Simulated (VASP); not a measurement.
Ge: electric field gradients with PBE

Crystal: Ge.

```
Ge
1.0
    -1.70738    1.70738    1.70738
     1.70738   -1.70738    1.70738
     1.70738    1.70738   -1.70738
Ge
1
Direct
  0.00000 0.00000 0.00000
```

This isn't the form of Ge at room conditions, which is diamond.

```yaml
Program: VASP 6.6.1
Task: electric field gradients
Functional: PBE
Potentials_or_basis: VASP PAW PBE potentials, release 64 (Ge_d)
Cutoff: 520 eV
k_mesh: 20 × 20 × 20
Occupations: fermi-dirac, width 0.03 eV
Spin: no spin polarisation
Dipole_correction: no
Further_INCAR_settings: ALGO = Normal; EDIFF = 1e-08; NBANDS = 13
```

* Pressure: -2.3 GPa
* Band gap on the k mesh: zero (bands 7 and 8 overlap by 11.41 eV)
* Largest electric field gradient by atom: zero within the noise of the run

Levels at points of the mesh, in eV from the Fermi level:
| k point | band 4 | band 5 | band 6 | band 7 | band 8 | band 9 | band 10 | band 11 |
| --- | --- | --- | --- | --- | --- | --- | --- | --- |
| (0.00, 0.00, 0.00) | -24.68 | -24.68 | -12.72 | 8.61 | 8.61 | 8.61 | 14.54 | 14.54 |
| (0.50, 0.00, 0.00) | -24.68 | -24.63 | -7.40 | -5.01 | 4.14 | 6.43 | 9.14 | 9.52 |
| (0.50, 0.50, 0.50) | -24.64 | -24.64 | -2.99 | -0.41 | -0.41 | -0.41 | 4.43 | 4.43 |

It took 34 s on 1 thread of Intel(R) Xeon(R) Platinum 8488C (Sapphire Rapids), on a shared host, peak memory 0.18 GiB.
